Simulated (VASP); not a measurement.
Set up this calculation in VASP 6.6.1, as the native input.

- Task: single point
- Functional: PBE
- Potentials or basis: VASP PAW PBE potentials, release 64 (K_sv, As)
- Cutoff: 500 eV
- k mesh: 4 × 4 × 2
- Occupations: gaussian, width 0.1 eV
- Spin: no spin polarisation
- Dipole correction: no
- Further INCAR settings: ALGO = Normal; EDIFF = 1e-06; NBANDS = 28

The structure of K4As lies in POSCAR:

```
K4As
1.0
    5.7237628986      0.0000000000      0.0000000000
    0.0000000000      5.7237628986      0.0000000000
    0.0000000000      0.0000000000      8.3886383639
K As
4 1
Direct
    0.5000000000      0.0000000000      0.2173215269
    0.0000000000      0.5000000000      0.7826784731
    0.5000000000      0.0000000000      0.7826784731
    0.0000000000      0.5000000000      0.2173215269
    0.0000000000      0.0000000000      0.0000000000
```

This cell differs from its parent crystal: atoms taken out.

One way to write it, as run:

INCAR

```
SYSTEM = K4As
ALGO = Normal
EDIFF = 1E-6
ENCUT = 500
GGA = PE
GGA_COMPAT = .FALSE.
ISIF = 2
ISMEAR = 0
LASPH = .TRUE.
LCHARG = .TRUE.
LELF = .TRUE.
LREAL = .FALSE.
LVHAR = .TRUE.
LWAVE = .FALSE.
NBANDS = 28
NELM = 120
PREC = Accurate
SIGMA = 0.1
```

KPOINTS

```
k-points
0
G
  4 4 2
  0 0 0
```

Potentials or basis: VASP PAW PBE potentials, release 64 (K_sv, As).

The run is started by

```bash
$ cat potpaw_PBE.64/K_sv/POTCAR potpaw_PBE.64/As/POTCAR > POTCAR
$ mpirun -np 1 vasp_std > vasp.out
```

Results of the run:

The pressure is 0.0 GPa, the largest force is 0.005 eV/Å and the band gap on the k mesh is zero (an odd number of electrons rules out a gap without spin polarisation).

Caveat: the k points lie up to 0.37 Å⁻¹ apart, too coarse for converged energies and pressures of a metal; the cell differs from its parent crystal (atoms taken out).

Run time: 66 s on 1 thread of Oxide Virtual Turin-like Processor, with other jobs on the host, peak memory 0.3 GiB.
